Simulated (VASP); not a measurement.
# MgBe3S (Pm-3m) in VASP: single point with PBE

Aim: the single point of MgBe3S with PBE.

Everything below comes from runs of VASP 6.6.1. Logs are shortened: lines on timing, memory, paths and dates and some standing lists are left out, and cuts for length are marked.

## Step 1: The cell of the first run

It takes space group Pm-3m (No. 221, cubic). The conventional cell has a = 4.547 Å, b = 4.547 Å, c = 4.547 Å, α = 90.00°, β = 90.00°, γ = 90.00°. Within 3.0 Å of Mg (site symmetry m-3m) lie 6 Be at 2.27 Å. Within 3.0 Å of Be (site symmetry 4/mmm) lie 2 Mg at 2.27 Å. Within 4.2 Å of S (site symmetry m-3m) lie 12 Be at 3.22 Å and 8 Mg at 3.94 Å.

## Step 2: Single point, PBE

File INCAR:

```
SYSTEM = MgBe3S
ALGO = Normal ; EDIFF = 1E-6
ENCUT = 600 ; GGA = PE
GGA_COMPAT = .False. ; ISIF = 2
ISMEAR = 0 ; LASPH = .True.
LCHARG = .False. ; LREAL = .False.
LWAVE = .False. ; NBANDS = 15
NELM = 120 ; PREC = Accurate
SIGMA = 0.1
```

File KPOINTS:

```
k-points
0
Gamma
  8 8 8
  0 0 0
```

File POSCAR:

```
MgBe3S
1.0
    4.5474580684      0.0000000000      0.0000000000
    0.0000000000      4.5474580684      0.0000000000
    0.0000000000      0.0000000000      4.5474580684
Mg Be S
1 3 1
Direct
    0.5000000000      0.5000000000      0.5000000000
    0.0000000000      0.5000000000      0.5000000000
    0.5000000000      0.0000000000      0.5000000000
    0.5000000000      0.5000000000      0.0000000000
    0.0000000000      0.0000000000      0.0000000000
```

Potentials or basis: VASP PAW PBE potentials, release 64 (Mg, Be, S).

The run is started by

```
> cat potpaw_PBE.64/Mg/POTCAR potpaw_PBE.64/Be/POTCAR potpaw_PBE.64/S/POTCAR > POTCAR
> mpirun -np 1 vasp_std > vasp.out
```

OUTCAR:

```text
SYSTEM = MgBe3S
   EDIFF = 1E-6
   ENCUT = 600
   GGA = PE
   ISIF = 2
   ISMEAR = 0
   LASPH = .True.
   LREAL = .False.
   NELM = 120
   PREC = Accurate

 ion  position               nearest neighbor table
   1  0.500  0.500  0.500-   2 2.27   3 2.27   4 2.27   4 2.27   3 2.27   2 2.27
   2  0.000  0.500  0.500-   1 2.27   1 2.27
   3  0.500  0.000  0.500-   1 2.27   1 2.27
   4  0.500  0.500  0.000-   1 2.27   1 2.27
   5  0.000  0.000  0.000-

  LATTYP: Found a simple cubic cell.
 ALAT       =     4.5474580684

  Lattice vectors:

 A1 = (   4.5474580684,   0.0000000000,   0.0000000000)
 A2 = (   0.0000000000,   4.5474580684,   0.0000000000)
 A3 = (   0.0000000000,   0.0000000000,   4.5474580684)

Analysis of symmetry for initial positions (statically):
=====================================================================
 Subroutine PRICEL returns:
 Original cell was already a primitive cell.

 Routine SETGRP: Setting up the symmetry group for a
 simple cubic supercell.

 Subroutine GETGRP returns: Found 48 space group operations
 (whereof 48 operations were pure point group operations)
 out of a pool of 48 trial point group operations.

The static configuration has the point symmetry O_h .

Analysis of symmetry for dynamics (positions and initial velocities):
=====================================================================
 Subroutine PRICEL returns:
 Original cell was already a primitive cell.

 Routine SETGRP: Setting up the symmetry group for a
 simple cubic supercell.

 Subroutine GETGRP returns: Found 48 space group operations
 (whereof 48 operations were pure point group operations)
 out of a pool of 48 trial point group operations.

The dynamic configuration has the point symmetry O_h .

 Subroutine INISYM returns: Found 48 space group operations
 (whereof 48 operations are pure point group operations),
 and found     1 'primitive' translations

----------------------------------------------------------------------------------------

                                     Primitive cell

  volume of cell :      94.0386

  direct lattice vectors                    reciprocal lattice vectors
[... 102 lines left out ...]
   TEBEG  =    0.0;   TEEND  =   0.0 temperature during run
   PSTRESS=    0.0 pullay stress
   NELECT =      14.0000    total number of electrons
   NUPDOWN=      -1.0000    fix difference up-down
   EMIN   =  10.00;   EMAX   =-10.00  energy-range for DOS
   EFERMI =   0.00;   METHOD = LEGACY
   ISMEAR =     0;   SIGMA  =   0.10  broadening in eV -4-tet -1-fermi 0-gaus
   EFERMI_NEDOS =   21; number of points for ismear=-14 and -15
   IALGO  =     38    algorithm
   IMIX   =      4    mixing-type and parameters
     AMIX     =   0.40;   BMIX     =  1.00
     AMIX_MAG =   1.60;   BMIX_MAG =  1.00
  volume/ion in A,a.u.               =      18.81       126.92
  Fermi-wavevector in a.u.,A,eV,Ry     =   0.867658  1.639637 10.242890  0.752831
  Thomas-Fermi vector in A             =   1.986224
   LORBIT       =      0    0 simple, 1 ext, 2 COOP (PROOUT), +10 PAW based schemes
   GGA     = PE    functional components
   LHFCALC =     F    Hartree Fock is set to
   AEXX    =    0.0000 exact exchange contribution
   IVDW    =     0    specifies the selected vdW correction
   LEPSILON=     F    determine dielectric tensor
   LRPA    =     F    only Hartree local field effects (RPA)
 non-spin polarized calculation
 Gauss-broadening in eV      SIGMA  =   0.10
  energy-cutoff  :      600.00
  volume of cell :       94.04
 maximum number of plane-waves:      3178
   NGX = 19   NGY = 19   NGZ = 19

 number of electron      13.9999999 magnetization

 Free energy of the ion-electron system (eV)
  ---------------------------------------------------
  ext. energy  EPLUGINS =         0.00000000
  ---------------------------------------------------
  free energy    TOTEN  =        -8.70785655 eV

  energy without entropy =       -8.68986306  energy(sigma->0) =       -8.69885981

 E-fermi :   2.1553     XC(G=0):  -8.5874

 val. band max:        2.1354126648   @ k =   0.3750   0.3750   0.1250
 cond. band min:       2.1915933279   @ k =   0.3750   0.1250   0.0000
 fundamental gap:      0.0561806631
 Fermi energy:         2.1553353937

 k-point     1 :       0.0000    0.0000    0.0000
  band No.  band energies     occupation
      1      -9.7216      2.00000
      2      -3.3027      2.00000
      3      -0.4519      2.00000
      4      -0.4519      2.00000
      5      -0.4519      2.00000
      6       2.3892      0.00094
      7       2.3892      0.00094
      8       2.8287      0.00000
      9       2.8287      0.00000
     10       2.8287      0.00000
     11       6.6425      0.00000
     12       6.6425      0.00000
     13       6.6425      0.00000
     14       8.6518      0.00000
[... 401 lines left out ...]
      2      -2.8596      2.00000
      3      -1.8842      2.00000
      4      -1.3650      2.00000
      5       0.1286      2.00000
      6       1.5553      2.00000
      7       1.9407      1.99760
      8       2.5108      0.00000
      9       3.1127      0.00000
     10       4.5012      0.00000
     11       4.7462      0.00000
     12       5.0347      0.00000
     13       6.4237      0.00000
     14       7.1753      0.00000
     15       7.4110      0.00000

 [... further k-points ...]

------------------------ aborting loop because EDIFF is reached ----------------------------------------

  FORCE on cell =-STRESS in cart. coord.  units (eV):
  Direction    XX          YY          ZZ          XY          YZ          ZX
  --------------------------------------------------------------------------------------
  -------------------------------------------------------------------------------------
  Total        0.0818766      0.0818766      0.0818766      0.0000000      0.0000000      0.0000000
  in kB        1.3949674      1.3949674      1.3949674      0.0000000      0.0000000      0.0000000
  external PRESSURE =       1.3949674 kB  Pullay stress =       0.0000000 kB

 VOLUME and BASIS-vectors are now :
 -----------------------------------------------------------------------------
  energy-cutoff  :      600.00
  volume of cell :       94.04
      direct lattice vectors                 reciprocal lattice vectors
     4.547458068  0.000000000  0.000000000     0.219903072  0.000000000  0.000000000
     0.000000000  4.547458068  0.000000000     0.000000000  0.219903072  0.000000000
     0.000000000  0.000000000  4.547458068     0.000000000  0.000000000  0.219903072

 POSITION                                       TOTAL-FORCE (eV/Angst)
 -----------------------------------------------------------------------------------
      2.27373      2.27373      2.27373         0.000000      0.000000      0.000000
      0.00000      2.27373      2.27373         0.000000      0.000000      0.000000
      2.27373      0.00000      2.27373         0.000000      0.000000      0.000000
      2.27373      2.27373      0.00000         0.000000      0.000000      0.000000
      0.00000      0.00000      0.00000         0.000000      0.000000      0.000000
 -----------------------------------------------------------------------------------
    total drift:                                0.000000     -0.000000      0.000000

  FREE ENERGIE OF THE ION-ELECTRON SYSTEM (eV)
  ---------------------------------------------------
  free  energy   TOTEN  =        -8.7078565531 eV

  energy  without entropy=       -8.6898630570  energy(sigma->0) =       -8.69885981
```

OSZICAR:

```text
N       E                     dE             d eps       ncg     rms          rms(c)
DAV:   1     0.251792577806E+02    0.25179E+02   -0.51961E+03  1050   0.807E+02
DAV:   2    -0.619816128797E+01   -0.31377E+02   -0.27845E+02  1436   0.110E+02
DAV:   3    -0.872505685880E+01   -0.25269E+01   -0.24426E+01  1381   0.294E+01
DAV:   4    -0.876917824403E+01   -0.44121E-01   -0.43950E-01  1253   0.439E+00
DAV:   5    -0.876991705969E+01   -0.73882E-03   -0.73862E-03  1425   0.588E-01    0.375E+00
DAV:   6    -0.871742905828E+01    0.52488E-01   -0.19848E-01  1288   0.162E+00    0.236E+00
DAV:   7    -0.870807802410E+01    0.93510E-02   -0.79516E-02  1249   0.111E+00    0.125E+00
DAV:   8    -0.870777936712E+01    0.29866E-03   -0.20264E-02  1141   0.756E-01    0.113E-01
DAV:   9    -0.870785160416E+01   -0.72237E-04   -0.14390E-03  1463   0.171E-01    0.776E-02
DAV:  10    -0.870783948485E+01    0.12119E-04   -0.16478E-04  1176   0.640E-02    0.366E-02
DAV:  11    -0.870785536512E+01   -0.15880E-04   -0.23573E-05  1365   0.294E-02    0.242E-02
DAV:  12    -0.870785653630E+01   -0.11712E-05   -0.14321E-06   954   0.715E-03    0.187E-03
DAV:  13    -0.870785655306E+01   -0.16767E-07   -0.98490E-08   749   0.198E-03
   1 F= -.87078566E+01 E0= -.86988598E+01  d E =-.179935E-01
```

stdout:

```text
POSCAR found type information on POSCAR MgBeS
 POSCAR found :  3 types and       5 ions
 scaLAPACK will be used
 LDA part: xc-table for (Slater+PW92), standard interpolation
 POSCAR, INCAR and KPOINTS ok, starting setup
 FFT: planning ... GRIDC
 FFT: planning ... GRID_SOFT
 FFT: planning ... GRID
 WAVECAR not read
 entering main loop
```

It took 62 s on 1 thread of Intel Xeon 8481C, shared host; peak memory 0.24 GiB.

What came out:

```yaml
Free_energy: -8.7079 eV
Pressure: 0.1 GPa
Band_gap_on_the_k_mesh: zero (bands 7 and 8 overlap by 2.62 eV)
```

The gap in the log of VASP goes by the Fermi energy; the results here count the filled bands.